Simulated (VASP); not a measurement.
Here is a VASP 6.6.1 calculation.

The input INCAR:

```
SYSTEM = CaSe
PREC = Accurate
ENCUT = 520
EDIFF = 1E-7
ISMEAR = -1
SIGMA = 0.052
LREAL = Auto
LASPH = .TRUE.
NELM = 100
ALGO = Normal
ISIF = 2
LWAVE = .FALSE.
LCHARG = .FALSE.
GGA = PE
NBANDS = 78
```

Contents of KPOINTS:

```
regular mesh
0
G
  3 3 3
  0 0 0
```

File POSCAR:

```
CaSe
1.0
    8.2633643626      0.0000000000      0.0000000000
   -4.1316821813      7.1562834587      0.0000000000
    0.0000000000      0.0000000000      7.1625031895
Ca Se
8 8
Direct
    0.0095222137      0.0108267092     -0.0001031762
    0.0006846694      0.0060703297      0.4952055037
   -0.0042568266      0.4973345481     -0.0022274336
   -0.0083218182      0.4932435978      0.4852478118
    0.4903360542     -0.0052038185      0.0002867713
    0.5066106186     -0.0014666831      0.4965231995
    0.5020162917      0.4972256927     -0.0090754584
    0.4926396080      0.5017069294      0.4960173707
    0.1667352524      0.3335946674      0.2508314415
    0.3305066630      0.1673463617      0.7513445869
    0.1590278436      0.8293079829      0.2543916494
    0.3302207566      0.6631104018      0.7521968029
    0.6733180774      0.3308648985      0.2487709887
    0.8391925224      0.1680718779      0.7541422122
    0.6715360033      0.8439675475      0.2542590142
    0.8394532394      0.6728523301      0.7532944639
```

Potentials or basis: VASP PAW PBE potentials, release 64 (Ca_sv, Se).

The run is started by

```bash
$ cat potpaw_PBE.64/Ca_sv/POTCAR potpaw_PBE.64/Se/POTCAR > POTCAR
$ mpirun -np 1 vasp_std > vasp.out
```

Task: Estimate the band gap on the k mesh.

Result: 2.19 eV.

Task: Estimate the largest force.

Result: 0.736 eV/Å.

Task: Estimate the pressure.

Result: 1.0 GPa.

Stress tensor (GPa, compression positive):
```
0.94 0.01 0.00
0.01 0.91 0.08
0.00 0.08 1.11
```

Caveat: the atoms stand as in a frame of molecular dynamics; an odd mesh through Γ misses points on the zone boundary, where band edges can lie.

Run time: the PBE single point behind this (16 atoms in its input) took 6.7 min on one MPI rank of Intel Xeon 6975P-C (Granite Rapids). The host was shared with other jobs, which can slow a run.
